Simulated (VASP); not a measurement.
# Al4Ga3 (P-43m) in VASP: a series of runs, part 2 of 2

VASP 6.6.1. Earlier steps stand in the parts before.

### 3 Single point, PBE

This run uses another cell than the first one, of 22.73 Å³/atom.

Contents of INCAR:

```
PREC = Accurate ; ENCUT = 500
EDIFF = 1E-6 ; ISMEAR = 0
SIGMA = 0.2 ; LREAL = False
LASPH = True ; NELM = 120
ALGO = Normal ; ISIF = 2
LWAVE = False ; LCHARG = False
GGA = PE ; NBANDS = 34
GGA_COMPAT = False
```

Contents of KPOINTS:

```
Automatic mesh
0
Gamma
  3 3 3
```

Contents of POSCAR:

```
Al4Ga3
1.0
    5.4190765779      0.0000000000      0.0000000000
    0.0000000000      5.4190765779      0.0000000000
    0.0000000000      0.0000000000      5.4190765779
Al Ga
4 3
Direct
    0.3152376308      0.6847623692      0.3152376308
    0.6847623692      0.3152376308      0.3152376308
    0.3152376308      0.3152376308      0.6847623692
    0.6847623692      0.6847623692      0.6847623692
    0.0000000000      0.0000000000      0.5000000000
    0.5000000000      0.0000000000      0.0000000000
    0.0000000000      0.5000000000      0.0000000000
```

Potentials or basis: VASP PAW PBE potentials, release 64 (Al, Ga_d).

The run is started by

```console
$ cat potpaw_PBE.64/Al/POTCAR potpaw_PBE.64/Ga_d/POTCAR > POTCAR
$ mpirun -np 1 vasp_std > vasp.out
```

OUTCAR:

```text
PREC = Accurate
   ENCUT = 500
   EDIFF = 1E-6
   ISMEAR = 0
   LREAL = False
   LASPH = True
   NELM = 120
   ISIF = 2
   GGA = PE

 ion  position               nearest neighbor table
   1  0.315  0.685  0.315-   5 2.62   6 2.62   7 2.62   2 2.83   3 2.83   4 2.83
   2  0.685  0.315  0.315-   5 2.62   6 2.62   7 2.62   1 2.83   3 2.83   4 2.83
   3  0.315  0.315  0.685-   5 2.62   6 2.62   7 2.62   1 2.83   2 2.83   4 2.83
   4  0.685  0.685  0.685-   5 2.62   6 2.62   7 2.62   1 2.83   2 2.83   3 2.83
   5  0.000  0.000  0.500-   1 2.62   2 2.62   3 2.62   4 2.62
   6  0.500  0.000  0.000-   1 2.62   2 2.62   3 2.62   4 2.62
   7  0.000  0.500  0.000-   1 2.62   2 2.62   3 2.62   4 2.62

  LATTYP: Found a simple cubic cell.
 ALAT       =     5.4190765779

  Lattice vectors:

 A1 = (   5.4190765779,   0.0000000000,   0.0000000000)
 A2 = (   0.0000000000,   5.4190765779,   0.0000000000)
 A3 = (   0.0000000000,   0.0000000000,   5.4190765779)

Analysis of symmetry for initial positions (statically):
=====================================================================
 Subroutine PRICEL returns:
 Original cell was already a primitive cell.

 Routine SETGRP: Setting up the symmetry group for a
 simple cubic supercell.

 Subroutine GETGRP returns: Found 24 space group operations
 (whereof 24 operations were pure point group operations)
 out of a pool of 48 trial point group operations.

The static configuration has the point symmetry T_d .

Analysis of symmetry for dynamics (positions and initial velocities):
=====================================================================
 Subroutine PRICEL returns:
 Original cell was already a primitive cell.

 Routine SETGRP: Setting up the symmetry group for a
 simple cubic supercell.

 Subroutine GETGRP returns: Found 24 space group operations
 (whereof 24 operations were pure point group operations)
 out of a pool of 48 trial point group operations.

The dynamic configuration has the point symmetry T_d .

 Subroutine INISYM returns: Found 24 space group operations
 (whereof 24 operations are pure point group operations),
 and found     1 'primitive' translations

----------------------------------------------------------------------------------------

                                     Primitive cell

  volume of cell :     159.1387

  direct lattice vectors                    reciprocal lattice vectors
     5.419076578  0.000000000  0.000000000     0.184533285  0.000000000  0.000000000
     0.000000000  5.419076578  0.000000000     0.000000000  0.184533285  0.000000000
     0.000000000  0.000000000  5.419076578     0.000000000  0.000000000  0.184533285

  length of vectors
     5.419076578  5.419076578  5.419076578     0.184533285  0.184533285  0.184533285

  position of ions in fractional coordinates (direct lattice)
     0.315237631  0.684762369  0.315237631
     0.684762369  0.315237631  0.315237631
     0.315237631  0.315237631  0.684762369
     0.684762369  0.684762369  0.684762369
     0.000000000  0.000000000  0.500000000
     0.500000000  0.000000000  0.000000000
     0.000000000  0.500000000  0.000000000

  ion indices of the primitive-cell ions
   primitive index   ion index
                 1           1
                 2           2
                 3           3
[... 29 lines left out ...]
 Found      4 irreducible k-points:

 Following reciprocal coordinates:
            Coordinates               Weight
  0.000000  0.000000  0.000000      1.000000
  0.333333  0.000000  0.000000      6.000000
  0.333333  0.333333  0.000000     12.000000
  0.333333  0.333333  0.333333      8.000000
   k-points           NKPTS =      4   k-points in BZ     NKDIM =      4   number of bands    NBANDS=     34
   number of dos      NEDOS =    301   number of ions     NIONS =      7
   total plane-waves  NPLWV =  64000
   dimension x,y,z NGX =    40 NGY =   40 NGZ =   40
   dimension x,y,z NGXF=    80 NGYF=   80 NGZF=   80
   ions per type =               4   3
   NGX,Y,Z   is equivalent  to a cutoff of  12.27, 12.27, 12.27 a.u.
   NGXF,Y,Z  is equivalent  to a cutoff of  24.54, 24.54, 24.54 a.u.
 SYSTEM =  unknown system
   PREC   = accura    normal or accurate (medium, high low for compatibility)
   ISTART =      0    job   : 0-new  1-cont  2-samecut
   ICHARG =      2    charge: 1-file 2-atom 10-const
   ISPIN  =      1    spin polarized calculation?
   LNONCOLLINEAR =      F non collinear calculations
   LSORBIT =      F    spin-orbit coupling
   LASPH  =      T    aspherical Exc in radial PAW
   ENCUT  =  500.0 eV  36.75 Ry    6.06 a.u.   9.88  9.88  9.88*2*pi/ulx,y,z
   NELM   =    120;   NELMIN=  2; NELMDL= -5     # of ELM steps
   EDIFF  = 0.1E-05   stopping-criterion for ELM
   LREAL  =      F    real-space projection
   EDIFFG = 0.1E-04   stopping-criterion for IOM
   NSW    =      0    number of steps for IOM
   IBRION =     -1    ionic relax: 0-MD 1-quasi-New 2-CG
   NFREE  =      0    steps in history (QN), initial steepest desc. (CG)
   ISIF   =      2    stress and relaxation
   ISYM   =      2    0-nonsym 1-usesym 2-fastsym
   POTIM  = 0.5000    time-step for ionic-motion
   TEBEG  =    0.0;   TEEND  =   0.0 temperature during run
   PSTRESS=    0.0 pullay stress
   NELECT =      51.0000    total number of electrons
   NUPDOWN=      -1.0000    fix difference up-down
   EMIN   =  10.00;   EMAX   =-10.00  energy-range for DOS
   EFERMI =   0.00;   METHOD = LEGACY
   ISMEAR =     0;   SIGMA  =   0.20  broadening in eV -4-tet -1-fermi 0-gaus
   EFERMI_NEDOS =   21; number of points for ismear=-14 and -15
   IALGO  =     38    algorithm
   IMIX   =      4    mixing-type and parameters
     AMIX     =   0.40;   BMIX     =  1.00
     AMIX_MAG =   1.60;   BMIX_MAG =  1.00
  volume/ion in A,a.u.               =      22.73       153.42
  Fermi-wavevector in a.u.,A,eV,Ry     =   1.120314  2.117086 17.076707  1.255103
  Thomas-Fermi vector in A             =   2.256959
   LORBIT       =      0    0 simple, 1 ext, 2 COOP (PROOUT), +10 PAW based schemes
   GGA     = PE    functional components
   LHFCALC =     F    Hartree Fock is set to
   AEXX    =    0.0000 exact exchange contribution
   IVDW    =     0    specifies the selected vdW correction
   LEPSILON=     F    determine dielectric tensor
   LRPA    =     F    only Hartree local field effects (RPA)
 non-spin polarized calculation
 Gauss-broadening in eV      SIGMA  =   0.20
  energy-cutoff  :      500.00
  volume of cell :      159.14
 maximum number of plane-waves:      4052
 NGX is ok and might be reduce to    40

 number of electron      51.0000077 magnetization

 Free energy of the ion-electron system (eV)
  ---------------------------------------------------
  ext. energy  EPLUGINS =         0.00000000
  ---------------------------------------------------
  free energy    TOTEN  =       -21.20679905 eV

  energy without entropy =      -21.02519041  energy(sigma->0) =      -21.11599473

 E-fermi :   4.3765     XC(G=0):  -9.3357

 val. band max:        4.3592743774   @ k =   0.3333   0.3333   0.3333
 cond. band min:       4.4420500318   @ k =   0.3333   0.3333   0.0000
 fundamental gap:      0.0827756544
 Fermi energy:         4.3764827293

 k-point     1 :       0.0000    0.0000    0.0000
  band No.  band energies     occupation
      1     -10.5070      2.00000
      2     -10.5070      2.00000
      3     -10.5070      2.00000
      4     -10.4982      2.00000
      5     -10.4758      2.00000
      6     -10.4758      2.00000
[... 137 lines left out ...]
     33       7.8972      0.00000
     34       8.1999      0.00000

------------------------ aborting loop because EDIFF is reached ----------------------------------------

  FORCE on cell =-STRESS in cart. coord.  units (eV):
  Direction    XX          YY          ZZ          XY          YZ          ZX
  --------------------------------------------------------------------------------------
  -------------------------------------------------------------------------------------
  Total       -0.4938660     -0.4938660     -0.4938660      0.0000000      0.0000000     -0.0000000
  in kB       -4.9721456     -4.9721456     -4.9721456      0.0000000      0.0000000     -0.0000000
  external PRESSURE =      -4.9721456 kB  Pullay stress =       0.0000000 kB

 VOLUME and BASIS-vectors are now :
 -----------------------------------------------------------------------------
  energy-cutoff  :      500.00
  volume of cell :      159.14
      direct lattice vectors                 reciprocal lattice vectors
     5.419076578  0.000000000  0.000000000     0.184533285  0.000000000  0.000000000
     0.000000000  5.419076578  0.000000000     0.000000000  0.184533285  0.000000000
     0.000000000  0.000000000  5.419076578     0.000000000  0.000000000  0.184533285

 POSITION                                       TOTAL-FORCE (eV/Angst)
 -----------------------------------------------------------------------------------
      1.70830      3.71078      1.70830         0.076286     -0.076286      0.076286
      3.71078      1.70830      1.70830        -0.076286      0.076286      0.076286
      1.70830      1.70830      3.71078         0.076286      0.076286     -0.076286
      3.71078      3.71078      3.71078        -0.076286     -0.076286     -0.076286
      0.00000      0.00000      2.70954        -0.000000     -0.000000      0.000000
      2.70954      0.00000      0.00000        -0.000000     -0.000000      0.000000
      0.00000      2.70954      0.00000        -0.000000     -0.000000      0.000000
 -----------------------------------------------------------------------------------
    total drift:                               -0.000000     -0.000000     -0.000000

  FREE ENERGIE OF THE ION-ELECTRON SYSTEM (eV)
  ---------------------------------------------------
  free  energy   TOTEN  =       -21.2067990481 eV

  energy  without entropy=      -21.0251904148  energy(sigma->0) =      -21.11599473
```

Wall time 37 s (1 thread of Intel Xeon 8481C, shared host); peak memory 0.24 GiB.

What came out:

```yaml
Free_energy: -21.2068 eV
Pressure: -0.5 GPa
Largest_force: 0.132 eV/Å
Band_gap_on_the_k_mesh: zero (an odd number of electrons rules out a gap without spin polarisation)
```

Forces on the atoms (eV/Å):
```
Al   0.076 -0.076  0.076
Al  -0.076  0.076  0.076
Al   0.076  0.076 -0.076
Al  -0.076 -0.076 -0.076
Ga   0.000  0.000  0.000
Ga   0.000  0.000  0.000
Ga   0.000  0.000  0.000
```

Caveat: the k points lie up to 0.39 Å⁻¹ apart, too coarse for converged energies and pressures of a metal.

The gap in the log of VASP goes by the Fermi energy; the results here count the filled bands.